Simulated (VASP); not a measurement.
A run of VASP 6.6.1 is set up as follows.

Contents of INCAR:

```
SYSTEM = SiC
ALGO = Normal ; EDIFF = 1E-6
ENCUT = 600 ; GGA_COMPAT = .FALSE.
ISIF = 2 ; ISMEAR = 0
LASPH = .TRUE. ; LCHARG = .FALSE.
LREAL = .FALSE. ; LWAVE = .FALSE.
NBANDS = 11 ; NELM = 120
PREC = Accurate ; SIGMA = 0.02
```

KPOINTS

```
k-points
0
G
  10 10 10
  0 0 0
```

POSCAR

```
SiC
1.0
    0.0000000000      2.0974979076      2.0974979076
    2.0974979076      0.0000000000      2.0974979076
    2.0974979076      2.0974979076      0.0000000000
Si C
1 1
Direct
    0.0000000000      0.0000000000      0.0000000000
    0.2500000000      0.2500000000      0.2500000000
```

Potentials or basis: VASP PAW LDA potentials, release 64 (Si, C).

Command:

```sh
$ cat potpaw_LDA.64/Si/POTCAR potpaw_LDA.64/C/POTCAR > POTCAR
$ mpirun -np 1 vasp_std > vasp.out
```

(1) Estimate the band gap on the k mesh.

(2) Predict the pressure.

Answers

(1) 1.20 eV (least direct gap 4.61 eV).

(2) 26.2 GPa.

Caveat: the cell stands under pressure.

The LDA single point behind this (2 atoms in its input) took 6.6 s (wall time) on one MPI rank of Intel Xeon (Emerald Rapids). The host was shared, so the time is rough.
